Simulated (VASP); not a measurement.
A run of VASP 6.6.1:

File INCAR:

```
PREC = Accurate ; ENCUT = 500
EDIFF = 1E-7 ; ISMEAR = 0
SIGMA = 0.2 ; LREAL = F
LASPH = T ; NELM = 120
ALGO = Normal ; ISIF = 3
LWAVE = F ; LCHARG = F
GGA = PE ; IBRION = 2
NSW = 36 ; EDIFFG = -0.08
GGA_COMPAT = F ; NELMIN = 4
```

Contents of KPOINTS:

```
Automatic mesh
0
Gamma
  5 5 5
```

Contents of POSCAR:

```
HfSi2B4
1.0
   -2.3378757000      2.3378757000      3.5259411500
    2.3378757000     -2.3378757000      3.5259411500
    2.3378757000      2.3378757000     -3.5259411500
Hf Si B
1 2 4
Direct
    0.5000000000      0.5000000000      0.0000000000
    0.7901818100      0.7901818100      0.0000000000
    0.2098181900      0.2098181900      0.0000000000
    0.7500000000      0.2500000000      0.5000000000
    0.2500000000      0.7500000000      0.5000000000
    0.5000000000      0.0000000000      0.5000000000
    0.0000000000      0.5000000000      0.5000000000
```

Potentials or basis: VASP PAW PBE potentials, release 64 (Hf_pv, Si, B).

Launch:

```console
$ cat potpaw_PBE.64/Hf_pv/POTCAR potpaw_PBE.64/Si/POTCAR potpaw_PBE.64/B/POTCAR > POTCAR
$ mpirun -np 1 vasp_std > vasp.out
```

Hardware: 1 thread of Intel(R) Xeon(R) Processor (Emerald Rapids) (shared host).

Task: Estimate the wall time of this run.

Result: Wall time 3.4 min on 1 thread of Intel(R) Xeon(R) Processor (Emerald Rapids), with other jobs on the host, peak memory 0.23 GiB. Counts: scf iterations 116, k points 18, ion steps 13.
